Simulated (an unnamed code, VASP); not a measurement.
# MnSi7C8 in VASP and in the unnamed code

Contents of INCAR:

```
SYSTEM = MnSi7C8
PREC = Accurate
ENCUT = 700
EDIFF = 1E-6
ISMEAR = 0
SIGMA = 0.05
LREAL = Auto
LASPH = .TRUE.
NELM = 200
ALGO = Normal
ISIF = 2
LWAVE = .FALSE.
LCHARG = .TRUE.
ISPIN = 2
MAGMOM = 3.03 0.01 0.01 0.01 0.01 0.01 0.01 0 -0.14 -0.14 -0.14 0 -0.14 0 0 0
LORBIT = 11
LMAXMIX = 4
LDAU = .TRUE.
LDAUTYPE = 2
LDAUL = 2 -1 -1
LDAUU = 3.5 0 0
LDAUJ = 0 0 0
LDAUPRINT = 1
GGA = PS
LELF = .TRUE.
LVHAR = .TRUE.
NBANDS = 56
GGA_COMPAT = .FALSE.
```

Contents of KPOINTS:

```
regular mesh
0
G
  3 3 3
  0 0 0
```

Contents of POSCAR:

```
MnSi7C8
1.0
    0.0000000000      4.3580000000      4.3580000000
    4.3580000000      0.0000000000      4.3580000000
    4.3580000000      4.3580000000      0.0000000000
Mn Si C
1 7 8
Direct
    0.0000000000      0.0000000000      1.0000000000
    0.9988277849      0.9988277849      0.5011722151
    0.9988277849      0.5011722151      0.9988277849
    0.9988277849      0.5011722151      0.5011722151
    0.5011722151      0.9988277849      0.9988277849
    0.5011722151      0.9988277849      0.5011722151
    0.5011722151      0.5011722151      0.9988277849
    0.5000000000      0.5000000000      0.5000000000
    0.1304116123      0.1304116123      0.1304116123
    0.1304116123      0.1304116123      0.6087651631
    0.1304116123      0.6087651631      0.1304116123
    0.1252462076      0.6249179308      0.6249179308
    0.6087651631      0.1304116123      0.1304116123
    0.6249179308      0.1252462076      0.6249179308
    0.6249179308      0.6249179308      0.1252462076
    0.6249179308      0.6249179308      0.6249179308
```

Input for the unnamed code:

```yaml
crystal:
  lattice:
    - [0.0, 4.358, 4.358]
    - [4.358, 0.0, 4.358]
    - [4.358, 4.358, 0.0]
  atoms:
    - { symbol: Mn, position: [0.0, 0.0, 1.0], spin: 1.5 }
    - { symbol: Si, position: [0.9988277849, 0.9988277849, 0.5011722151] }
    - { symbol: Si, position: [0.9988277849, 0.5011722151, 0.9988277849] }
    - { symbol: Si, position: [0.9988277849, 0.5011722151, 0.5011722151] }
    - { symbol: Si, position: [0.5011722151, 0.9988277849, 0.9988277849] }
    - { symbol: Si, position: [0.5011722151, 0.9988277849, 0.5011722151] }
    - { symbol: Si, position: [0.5011722151, 0.5011722151, 0.9988277849] }
    - { symbol: Si, position: [0.5, 0.5, 0.5] }
    - { symbol: C, position: [0.1304116123, 0.1304116123, 0.1304116123] }
    - { symbol: C, position: [0.1304116123, 0.1304116123, 0.6087651631] }
    - { symbol: C, position: [0.1304116123, 0.6087651631, 0.1304116123] }
    - { symbol: C, position: [0.1252462076, 0.6249179308, 0.6249179308] }
    - { symbol: C, position: [0.6087651631, 0.1304116123, 0.1304116123] }
    - { symbol: C, position: [0.6249179308, 0.1252462076, 0.6249179308] }
    - { symbol: C, position: [0.6249179308, 0.6249179308, 0.1252462076] }
    - { symbol: C, position: [0.6249179308, 0.6249179308, 0.6249179308] }
basis:
  ecutwfc: 420
  ecutrho_ratio: 4
kpoints:
  mp_grid: { grid: [3, 3, 3] }
hamiltonian:
  xc: pbesol
  hubbard: { sites: [{ site: 0, l: d, u_eff: 3.5 }] }
scf:
  occupations: { method: gaussian, width: 0.05 }
  lower_state_search: "off"
  max_iter: 150
output:
  forces: true
  stress: true
  eigenvalues: true
  populations: true
  hubbard: { sites: [{ site: 0, l: d }] }
magnetization:
  spin_polarized: true
  initial_magnetization: 1.5
  spin_locking: { lock_magnetization: soft, n_iters: 6 }
```

Alike in both runs: task single point; functional PBEsol; k mesh 3 × 3 × 3; occupations gaussian, width 0.05 eV; collinear spin; Hubbard terms Mn d U = 3.5 eV.

|  | VASP | unnamed code |
| --- | --- | --- |
| version | VASP 6.6.1 | unnamed code |
| potentials or method | VASP PAW PBE potentials, release 64 (Mn_sv, Si, C) | scalar-relativistic, plane waves, PAW |
| plane-wave cutoff (eV) | 700 | 420 |
| valence electrons in the cell | 75 | 75 |

|  | VASP | unnamed code | unnamed code less VASP |
| --- | --- | --- | --- |
| gap on the k mesh at the Fermi level (eV) | none | none | - |
| pressure (GPa) | 4.3 | 4.5 | +0.27 |
| rms of the force components (eV/Å) | 0.057 | 0.002 | -0.0549 |
| net moment per atom (μB) | 0.19 | 0.19 | 0.000 |
| size of the moment on the site where the two differ most (μB) | 3.31 | 3.03 | -0.276 |

VASP's potentials were made for PBE, not for PBEsol. Site moments also hang on the region over which each program counts them. The programs project onto different local orbitals, so the same U acts differently, and such runs can settle in different states. Atom by atom the forces differ by 0.057 eV/Å (rms over components). A gap of «none» marks a metal or a gap that the smearing closes. The unnamed code's warnings: filled band counts differ across k points, stress scf threshold loose.

The k mesh is coarse, so the values compare programs but aren't converged.

How long it took:

|  | VASP | unnamed code |
| --- | --- | --- |
| wall time | not given | 6.3 s |
| run on | 1 core | 4 threads |
| processor | Intel Xeon 6975P-C (Granite Rapids) | Intel Xeon at 2.7 GHz |
| launch command | `mpirun -np 1 vasp_std > vasp.out` | `dft run input.yaml --threads 4 --pin off --max-ram 8192MiB --backend cpu --events-out ev --progress --plain --runs-dir out` |

Each time is that of a single run on a shared host, so it is rough. A time includes anything else that the run computed. The unnamed code was a development build.
